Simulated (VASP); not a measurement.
ScAl2P3:

```
CELL_PARAMETERS angstrom
2.64322 1.52606 4.46465
-2.64322 1.52606 4.46465
0.00000 -3.05212 4.46465
ATOMIC_POSITIONS crystal
Sc 0.50000 0.50000 0.50000
Al 0.12267 0.12267 0.12267
Al 0.87733 0.87733 0.87733
P 0.50000 0.00000 0.50000
P 0.00000 0.50000 0.50000
P 0.50000 0.50000 0.00000
```

The cell was generated, and may not be a known phase.

```yaml
Program: VASP 6.6.1
Task: relaxation of cell and atoms
Functional: PBE
Potentials_or_basis: VASP PAW PBE potentials, release 64 (Sc_sv, Al, P)
Cutoff: 600 eV
k_mesh: 6 × 6 × 6
Occupations: gaussian, width 0.1 eV
Spin: no spin polarisation
```

At the start: pressure -4.6 GPa; volume 18.01 Å³/atom.

Question: Where does the relaxation end?

Answer: Over 13 steps the energy falls by 43.4 meV/atom and the volume is 16.98 Å³/atom (-5.7 %); space group R-3m (No. 166, to 0.1 Å) before and after.

Step by step:
| step | energy change (eV) | largest force (eV/Å) | pressure (GPa) | volume (Å³) |
| --- | --- | --- | --- | --- |
| 1 | 0.0000 | 0.0647 | -4.56 | 108.05 |
| 2 | -0.1202 | 0.0869 | 0.45 | 100.24 |
| 3 | -0.1204 | 0.0861 | 0.24 | 100.51 |
| 4 | -0.1325 | 0.0911 | 0.27 | 100.52 |
| 5 | -0.1821 | 0.0882 | 0.39 | 100.51 |
| 6 | -0.2507 | 0.0668 | 1.38 | 100.24 |
| 7 | -0.2578 | 0.0689 | 0.28 | 101.89 |
| 8 | -0.2579 | 0.0691 | 0.20 | 102.02 |
| 9 | -0.2590 | 0.0636 | 0.09 | 102.10 |
| 10 | -0.2599 | 0.0506 | -0.20 | 102.32 |
| 11 | -0.2599 | 0.0535 | -0.14 | 102.27 |
| 12 | -0.2604 | 0.0452 | 0.01 | 102.06 |
| 13 | -0.2605 | 0.0374 | 0.15 | 101.86 |

Final structure:
```xyz
6
Lattice="2.7031 1.5607 4.0243 -2.7031 1.5607 4.0243 0.0000 -3.1213 4.0243" Properties=species:S:1:pos:R:3 pbc="T T T"
Sc    0.0000    0.0000    6.0364
Al    0.0000    0.0000    1.5453
Al    0.0000    0.0000   10.5275
P     1.3516   -0.7803    4.0243
P    -1.3516   -0.7803    4.0243
P     0.0000    1.5607    4.0243
```

Cost: the PBE cell relaxation behind this (6 atoms in its input) took 13 min of wall time on one MPI rank of Intel Xeon 6975P-C (Granite Rapids). The command was `mpirun -np 1 vasp_std > vasp.out`. The host was shared with other jobs.
